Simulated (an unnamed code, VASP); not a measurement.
Ga in VASP and in the unnamed code

The input POSCAR:

```
Ga
1.0
   -1.3618800000      1.3618800000      2.1621300000
    1.3618800000     -1.3618800000      2.1621300000
    1.3618800000      1.3618800000     -2.1621300000
Ga
1
Direct
    0.0000000000      0.0000000000      0.0000000000
```

File INCAR.step1:

```
PREC     = Accurate       # precision mode
ENCUT    = 520            # plane-wave cutoff, eV
ISMEAR   = 0              # smearing method
SIGMA    = 0.15           # smearing width, eV
LREAL    = False          # projectors in reciprocal space
LASPH    = True           # aspherical terms in the spheres
NELM     = 100            # most SCF steps
NBANDS   = 12             # bands
GGA      = PE             # functional
ALGO     = Normal         # electronic algorithm
EDIFF    = 1E-4           # SCF threshold, eV
LWAVE    = True           # write WAVECAR
LCHARG   = False          # write CHGCAR
```

INCAR.step2

```
PREC     = Accurate       # precision mode
ENCUT    = 520            # plane-wave cutoff, eV
EDIFF    = 1E-6           # SCF threshold, eV
ISMEAR   = 0              # smearing method
SIGMA    = 0.15           # smearing width, eV
LREAL    = False          # projectors in reciprocal space
LASPH    = True           # aspherical terms in the spheres
NELM     = 100            # most SCF steps
ALGO     = Normal         # electronic algorithm
ISIF     = 2              # what is computed and relaxed
LWAVE    = False          # write WAVECAR
LCHARG   = False          # write CHGCAR
METAGGA  = R2SCAN         # meta-GGA
LMIXTAU  = True         
NBANDS   = 12             # bands
ISTART   = 1
```

File KPOINTS:

```
Automatic mesh
0
Gamma
  24 24 24
```

Input for the unnamed code:

```yaml
crystal:
  lattice:
    - [-1.36188, 1.36188, 2.16213]
    - [1.36188, -1.36188, 2.16213]
    - [1.36188, 1.36188, -2.16213]
  atoms:
    - { symbol: Ga, position: [0.0, 0.0, 0.0] }
basis:
  ecutwfc: 500
kpoints:
  mp_grid: { grid: [24, 24, 24] }
hamiltonian:
  xc: r2scan
scf:
  occupations: { method: gaussian, width: 0.15 }
output:
  forces: true
  stress: true
  eigenvalues: true
```

Change from the starting cell: strain -0.030 along x and y, -0.030 along z, atoms carried along.

Alike in both runs: task single point; functional r2SCAN; k mesh 24 × 24 × 24; occupations gaussian, width 0.15 eV; no spin polarisation.

```csv
,VASP,unnamed code
version,VASP 6.6.1,unnamed code
potentials or method,"VASP PAW PBE potentials, release 64 (Ga_d)","scalar-relativistic, plane waves, PAW"
plane-wave cutoff (eV),520,500
valence electrons in the cell,13,13
```

|  | VASP | unnamed code | unnamed code less VASP |
| --- | --- | --- | --- |
| gap on the k mesh at the Fermi level (eV) | none | none | - |
| pressure (GPa) | 8.2 | 8.0 | -0.13 |
| traceless stress, the component that is largest in VASP (GPa) | 0.01 | 0.07 | +0.055 |

VASP's potentials were made for PBE, not for r2SCAN. A gap of «none» marks a metal or a gap that the smearing closes. The functional is the same, so the differences come from potentials, cutoffs and numerics.

Cost of the runs:

- unnamed code: 27 s of wall time on 1 thread of an Arm Neoverse V1, started by `dft run input.yaml --threads 1 --pin off --max-ram 2560MiB --backend cpu --events-out ev --progress --plain --runs-dir out`.

Each run was timed once on a host shared with other jobs, which can slow it. A run may also have computed things that aren't shown. The unnamed code was a development build.
